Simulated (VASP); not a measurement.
# SiCl5 (P6/mmm) in VASP: a series of runs

The runs below take SiCl5 through single point, with PBE.

Everything below comes from runs of VASP 6.6.1. Logs are shortened: lines on timing, memory, paths and dates and some standing lists are left out, and cuts for length are marked.

## (1) The cell of the first run

Symmetry: P6/mmm, No. 191, hexagonal system. The conventional cell has a = 5.121 Å, b = 5.121 Å, c = 7.723 Å, α = 90.00°, β = 90.00°, γ = 120.00°. Si (site symmetry 6/mmm) has 6 Cl at 2.96 Å within 3.9 Å. Cl (site symmetry -6m2) has 3 Cl at 2.96 Å and 3 Si at 2.96 Å within 3.9 Å. Cl (site symmetry mmm) has 4 Cl at 2.56 Å within 3.4 Å.

The cell was generated, and may not be a known phase.

## (2) Single point, PBE

INCAR reads:

```
PREC = Accurate
ENCUT = 500
EDIFF = 1E-6
ISMEAR = 0
SIGMA = 0.2
LREAL = F
LASPH = T
NELM = 120
ALGO = Normal
ISIF = 2
LWAVE = F
LCHARG = F
GGA = PE
NBANDS = 28
GGA_COMPAT = F
```

KPOINTS reads:

```
Automatic mesh
0
Gamma
  3 3 3
```

POSCAR reads:

```
SiCl5
1.0
    5.1214326805      0.0000000024      0.0000000000
   -2.5607163424      4.4352908039      0.0000000000
    0.0000000000      0.0000000000      7.7228593084
Si Cl
1 5
Direct
    0.0000000000      0.0000000000      0.0000000000
    0.3333333333      0.6666666667      0.0000000000
    0.6666666667      0.3333333333      0.0000000000
    0.5000000000      0.0000000000      0.5000000000
    0.5000000000      0.5000000000      0.5000000000
    0.0000000000      0.5000000000      0.5000000000
```

Potentials or basis: VASP PAW PBE potentials, release 64 (Si, Cl).

Command:

```console
$ cat potpaw_PBE.64/Si/POTCAR potpaw_PBE.64/Cl/POTCAR > POTCAR
$ mpirun -np 1 vasp_std > vasp.out
```

OUTCAR:

```text
PREC = Accurate
   ENCUT = 500
   EDIFF = 1E-6
   ISMEAR = 0
   LREAL = F
   LASPH = T
   NELM = 120
   ISIF = 2
   GGA = PE

 ion  position               nearest neighbor table
   1  0.000  0.000  0.000-
   2  0.333  0.667  0.000-
   3  0.667  0.333  0.000-
   4  0.500  0.000  0.500-   6 2.56   6 2.56   5 2.56   5 2.56
   5  0.500  0.500  0.500-   6 2.56   6 2.56   4 2.56   4 2.56
   6  0.000  0.500  0.500-   4 2.56   4 2.56   5 2.56   5 2.56

  LATTYP: Found a hexagonal cell.
 ALAT       =     5.1214326805
 C/A-ratio  =     1.5079490038

  Lattice vectors:

 A1 = (   5.1214326805,   0.0000000024,   0.0000000000)
 A2 = (  -2.5607163424,   4.4352908039,   0.0000000000)
 A3 = (   0.0000000000,   0.0000000000,   7.7228593084)

Analysis of symmetry for initial positions (statically):
=====================================================================
 Subroutine PRICEL returns:
 Original cell was already a primitive cell.

 Routine SETGRP: Setting up the symmetry group for a
 hexagonal supercell.

 Subroutine GETGRP returns: Found 24 space group operations
 (whereof 24 operations were pure point group operations)
 out of a pool of 24 trial point group operations.

The static configuration has the point symmetry D_6h.

Analysis of symmetry for dynamics (positions and initial velocities):
=====================================================================
 Subroutine PRICEL returns:
 Original cell was already a primitive cell.

 Routine SETGRP: Setting up the symmetry group for a
 hexagonal supercell.

 Subroutine GETGRP returns: Found 24 space group operations
 (whereof 24 operations were pure point group operations)
 out of a pool of 24 trial point group operations.

The dynamic configuration has the point symmetry D_6h.

 Subroutine INISYM returns: Found 24 space group operations
 (whereof 24 operations are pure point group operations),
 and found     1 'primitive' translations

----------------------------------------------------------------------------------------

                                     Primitive cell

  volume of cell :     175.4251

  direct lattice vectors                    reciprocal lattice vectors
     5.121432680  0.000000002  0.000000000     0.195257863  0.112732180  0.000000000
    -2.560716342  4.435290804  0.000000000    -0.000000000  0.225464359  0.000000000
     0.000000000  0.000000000  7.722859308     0.000000000  0.000000000  0.129485720

  length of vectors
     5.121432680  5.121432681  7.722859308     0.225464359  0.225464359  0.129485720

  position of ions in fractional coordinates (direct lattice)
     0.000000000  0.000000000  0.000000000
     0.333333333  0.666666667  0.000000000
     0.666666667  0.333333333  0.000000000
     0.500000000  0.000000000  0.500000000
     0.500000000  0.500000000  0.500000000
     0.000000000  0.500000000  0.500000000

  ion indices of the primitive-cell ions
   primitive index   ion index
                 1           1
                 2           2
                 3           3
                 4           4
                 5           5
                 6           6

----------------------------------------------------------------------------------------

 KPOINTS: Automatic mesh

Automatic generation of k-mesh.
 Grid dimensions read from file:
 generate k-points for:    3    3    3

 Generating k-lattice:

  Cartesian coordinates                     Fractional coordinates (reciprocal lattice)
     0.065085954  0.037577393  0.000000000     0.333333333 -0.000000000  0.000000000
    -0.000000000  0.075154786  0.000000000     0.000000000  0.333333333  0.000000000
     0.000000000  0.000000000  0.043161907     0.000000000  0.000000000  0.333333333

  Length of vectors
     0.075154786  0.075154786  0.043161907

  Shift w.r.t. Gamma in fractional coordinates (k-lattice)
     0.000000000  0.000000000  0.000000000

 Subroutine IBZKPT returns following result:
 ===========================================

 Found      6 irreducible k-points:

 Following reciprocal coordinates:
            Coordinates               Weight
  0.000000  0.000000  0.000000      1.000000
  0.333333  0.000000  0.000000      6.000000
  0.333333  0.333333  0.000000      2.000000
  0.000000  0.000000  0.333333      2.000000
  0.333333  0.000000  0.333333     12.000000
  0.333333  0.333333  0.333333      4.000000
   k-points           NKPTS =      6   k-points in BZ     NKDIM =      6   number of bands    NBANDS=     28
   number of dos      NEDOS =    301   number of ions     NIONS =      6
   total plane-waves  NPLWV =  89600
   dimension x,y,z NGX =    40 NGY =   40 NGZ =   56
   dimension x,y,z NGXF=    80 NGYF=   80 NGZF=  112
   ions per type =               1   5
   NGX,Y,Z   is equivalent  to a cutoff of  12.98, 12.98, 12.05 a.u.
   NGXF,Y,Z  is equivalent  to a cutoff of  25.97, 25.97, 24.11 a.u.
 SYSTEM =  unknown system
   PREC   = accura    normal or accurate (medium, high low for compatibility)
   ISTART =      0    job   : 0-new  1-cont  2-samecut
   ICHARG =      2    charge: 1-file 2-atom 10-const
   ISPIN  =      1    spin polarized calculation?
   LNONCOLLINEAR =      F non collinear calculations
   LSORBIT =      F    spin-orbit coupling
   LASPH  =      T    aspherical Exc in radial PAW
   ENCUT  =  500.0 eV  36.75 Ry    6.06 a.u.   9.34  9.34 14.08*2*pi/ulx,y,z
   NELM   =    120;   NELMIN=  2; NELMDL= -5     # of ELM steps
   EDIFF  = 0.1E-05   stopping-criterion for ELM
   LREAL  =      F    real-space projection
   EDIFFG = 0.1E-04   stopping-criterion for IOM
   NSW    =      0    number of steps for IOM
   IBRION =     -1    ionic relax: 0-MD 1-quasi-New 2-CG
   NFREE  =      0    steps in history (QN), initial steepest desc. (CG)
   ISIF   =      2    stress and relaxation
   ISYM   =      2    0-nonsym 1-usesym 2-fastsym
   POTIM  = 0.5000    time-step for ionic-motion
   TEBEG  =    0.0;   TEEND  =   0.0 temperature during run
   PSTRESS=    0.0 pullay stress
   NELECT =      39.0000    total number of electrons
   NUPDOWN=      -1.0000    fix difference up-down
   EMIN   =  10.00;   EMAX   =-10.00  energy-range for DOS
   EFERMI =   0.00;   METHOD = LEGACY
   ISMEAR =     0;   SIGMA  =   0.20  broadening in eV -4-tet -1-fermi 0-gaus
   EFERMI_NEDOS =   21; number of points for ismear=-14 and -15
   IALGO  =     38    algorithm
   IMIX   =      4    mixing-type and parameters
     AMIX     =   0.40;   BMIX     =  1.00
     AMIX_MAG =   1.60;   BMIX_MAG =  1.00
  volume/ion in A,a.u.               =      29.24       197.30
  Fermi-wavevector in a.u.,A,eV,Ry     =   0.991743  1.874122 13.382067  0.983554
  Thomas-Fermi vector in A             =   2.123506
   LORBIT       =      0    0 simple, 1 ext, 2 COOP (PROOUT), +10 PAW based schemes
   GGA     = PE    functional components
   LHFCALC =     F    Hartree Fock is set to
   AEXX    =    0.0000 exact exchange contribution
   IVDW    =     0    specifies the selected vdW correction
   LEPSILON=     F    determine dielectric tensor
   LRPA    =     F    only Hartree local field effects (RPA)
 non-spin polarized calculation
 Gauss-broadening in eV      SIGMA  =   0.20
  energy-cutoff  :      500.00
  volume of cell :      175.43
 maximum number of plane-waves:      4493
 NGX is ok and might be reduce to    40

 number of electron      39.0000008 magnetization

 Free energy of the ion-electron system (eV)
  ---------------------------------------------------
  ext. energy  EPLUGINS =         0.00000000
  ---------------------------------------------------
  free energy    TOTEN  =       -12.30392472 eV

  energy without entropy =      -12.20179294  energy(sigma->0) =      -12.25285883

 E-fermi :   0.2760     XC(G=0):  -7.7039

 val. band max:        0.1248153547   @ k =   0.3333   0.0000   0.0000
 cond. band min:       0.2812861425   @ k =   0.3333   0.3333   0.0000
 fundamental gap:      0.1564707878
 Fermi energy:         0.2759628680

 k-point     1 :       0.0000    0.0000    0.0000
  band No.  band energies     occupation
      1     -15.7445      2.00000
      2     -14.2174      2.00000
      3     -12.6988      2.00000
      4     -12.6833      2.00000
      5     -12.6833      2.00000
      6      -6.2798      2.00000
[... 20 lines left out ...]
     27       8.5804      0.00000
     28       8.5804      0.00000

 k-point     2 :       0.3333    0.0000    0.0000
  band No.  band energies     occupation
      1     -15.2818      2.00000
      2     -13.9082      2.00000
      3     -13.6470      2.00000
      4     -13.0505      2.00000
      5     -12.7420      2.00000
      6      -6.3964      2.00000
[... 20 lines left out ...]
     27       8.7672      0.00000
     28       8.8695      0.00000

 k-point     3 :       0.3333    0.3333    0.0000
  band No.  band energies     occupation
      1     -14.5526      2.00000
      2     -14.5526      2.00000
      3     -13.4859      2.00000
      4     -13.4859      2.00000
      5     -12.8133      2.00000
      6      -6.8925      2.00000
[... 20 lines left out ...]
     27       8.5045      0.00000
     28       8.7763      0.00000

 k-point     4 :       0.0000    0.0000    0.3333
  band No.  band energies     occupation
      1     -15.7436      2.00000
      2     -14.2196      2.00000
      3     -12.6988      2.00000
      4     -12.6833      2.00000
      5     -12.6833      2.00000
      6      -6.2814      2.00000
[... 20 lines left out ...]
     27       8.7058      0.00000
     28       8.9376      0.00000

 k-point     5 :       0.3333    0.0000    0.3333
  band No.  band energies     occupation
      1     -15.2808      2.00000
      2     -13.9101      2.00000
      3     -13.6458      2.00000
      4     -13.0521      2.00000
      5     -12.7419      2.00000
      6      -6.3966      2.00000
[... 20 lines left out ...]
     27       8.5535      0.00000
     28       8.8143      0.00000

 k-point     6 :       0.3333    0.3333    0.3333
  band No.  band energies     occupation
      1     -14.5516      2.00000
      2     -14.5516      2.00000
      3     -13.4876      2.00000
      4     -13.4876      2.00000
      5     -12.8132      2.00000
      6      -6.8935      2.00000
[... 20 lines left out ...]
     27       8.2159      0.00000
     28       9.2590      0.00000

------------------------ aborting loop because EDIFF is reached ----------------------------------------

  FORCE on cell =-STRESS in cart. coord.  units (eV):
  Direction    XX          YY          ZZ          XY          YZ          ZX
  --------------------------------------------------------------------------------------
  -------------------------------------------------------------------------------------
  Total       -0.1126806     -0.1126806      0.1122359      0.0000000      0.0000000      0.0000000
  in kB       -1.0291248     -1.0291248      1.0250631      0.0000000      0.0000000      0.0000000
  external PRESSURE =      -0.3443955 kB  Pullay stress =       0.0000000 kB

 VOLUME and BASIS-vectors are now :
 -----------------------------------------------------------------------------
  energy-cutoff  :      500.00
  volume of cell :      175.43
      direct lattice vectors                 reciprocal lattice vectors
     5.121432680  0.000000002  0.000000000     0.195257863  0.112732180  0.000000000
    -2.560716342  4.435290804  0.000000000    -0.000000000  0.225464359  0.000000000
     0.000000000  0.000000000  7.722859308     0.000000000  0.000000000  0.129485720

 POSITION                                       TOTAL-FORCE (eV/Angst)
 -----------------------------------------------------------------------------------
      0.00000      0.00000      0.00000         0.000000     -0.000000      0.000000
     -0.00000      2.95686      0.00000         0.000000      0.000000     -0.000000
      2.56072      1.47843      0.00000        -0.000000     -0.000000      0.000000
      2.56072      0.00000      3.86143         0.000000     -0.000000      0.000000
      1.28036      2.21765      3.86143         0.000000     -0.000000      0.000000
     -1.28036      2.21765      3.86143         0.000000     -0.000000      0.000000
 -----------------------------------------------------------------------------------
    total drift:                                0.000000     -0.000000      0.000000

  FREE ENERGIE OF THE ION-ELECTRON SYSTEM (eV)
  ---------------------------------------------------
  free  energy   TOTEN  =       -12.3039247221 eV

  energy  without entropy=      -12.2017929443  energy(sigma->0) =      -12.25285883
```

It took 36 s on 1 thread of Intel Xeon 8481C, shared host; peak memory 0.27 GiB.

What came out:

```
Free energy            : -12.3039 eV
Pressure               : 0.0 GPa
Band gap on the k mesh : zero (an odd number of electrons rules out a gap without spin polarisation)
```

Caveat: the k points lie up to 0.47 Å⁻¹ apart, too coarse for converged energies and pressures of a metal; this functional lacks dispersion, which binds layers or chains, so the pressure and a relaxed spacing across them are unreliable; an odd number of electrons without spin polarisation forces a metal; a magnetic or distorted state may lie lower.

## (3) Single point, PBE

This run uses another cell than the first one, of 23.64 Å³/atom.

INCAR reads:

```
SYSTEM = SiCl5
ALGO = Normal
EDIFF = 1E-6
ENCUT = 500
GGA = PE
GGA_COMPAT = .False.
ISIF = 2
ISMEAR = 0
LASPH = .True.
LCHARG = .False.
LREAL = .False.
LWAVE = .False.
NBANDS = 28
NELM = 120
PREC = Accurate
SIGMA = 0.2
```

KPOINTS reads:

```
k-points
0
Gamma
  4 4 2
  0 0 0
```

POSCAR reads:

```
SiCl5
1.0
    4.6578057572      0.0000000000      0.0000000000
   -2.3289028786      4.0337781116      0.0000000000
    0.0000000000      0.0000000000      7.5499231834
Si Cl
1 5
Direct
    0.0000000000      0.0000000000      0.5000000000
    0.3333333333      0.6666666667      0.7110021529
    0.3333333333      0.6666666667      0.2889978471
    0.6666666667      0.3333333333      0.2889978471
    0.6666666667      0.3333333333      0.7110021529
    0.0000000000      0.0000000000      0.0000000000
```

Potentials or basis: VASP PAW PBE potentials, release 64 (Si, Cl).

Command:

```console
$ cat potpaw_PBE.64/Si/POTCAR potpaw_PBE.64/Cl/POTCAR > POTCAR
$ mpirun -np 1 vasp_std > vasp.out
```

It took 43 s on 1 thread of Intel Xeon 8481C, shared host; peak memory 0.24 GiB.

The run converged. Its results:

| Property | Result |
| --- | --- |
| Free energy | -11.2800 eV |
| Pressure | -0.4 GPa |
| Largest force | 0.032 eV/Å |
| Band gap on the k mesh | zero (an odd number of electrons rules out a gap without spin polarisation) |

Forces on the atoms (eV/Å):
```
Si   0.000  0.000  0.000
Cl   0.000  0.000 -0.032
Cl   0.000  0.000  0.032
Cl   0.000  0.000  0.032
Cl   0.000  0.000 -0.032
Cl   0.000  0.000  0.000
```

Stress tensor (GPa, compression positive):
```
-0.26  0.00  0.00
 0.00 -0.26  0.00
 0.00  0.00 -0.76
```

Levels at points of the mesh, in eV from the Fermi level:
```tsv
k point	band 16	band 17	band 18	band 19	band 20	band 21	band 22	band 23
(0.00, 0.00, 0.00)	-0.91	-0.91	-0.78	-0.33	-0.27	-0.27	2.08	2.94
(0.50, 0.00, 0.00)	-0.82	-0.48	-0.31	-0.27	0.02	0.28	1.95	2.33
(0.00, 0.00, 0.50)	-1.30	-1.30	-0.45	-0.31	0.04	0.04	1.47	2.89
(0.50, 0.00, 0.50)	-0.90	-0.43	-0.41	0.03	0.06	0.26	1.91	2.17
```

Caveat: the k points lie up to 0.42 Å⁻¹ apart, too coarse for converged energies and pressures of a metal; an odd number of electrons without spin polarisation forces a metal; a magnetic or distorted state may lie lower.

The gap in the log of VASP goes by the Fermi energy; the results here count the filled bands.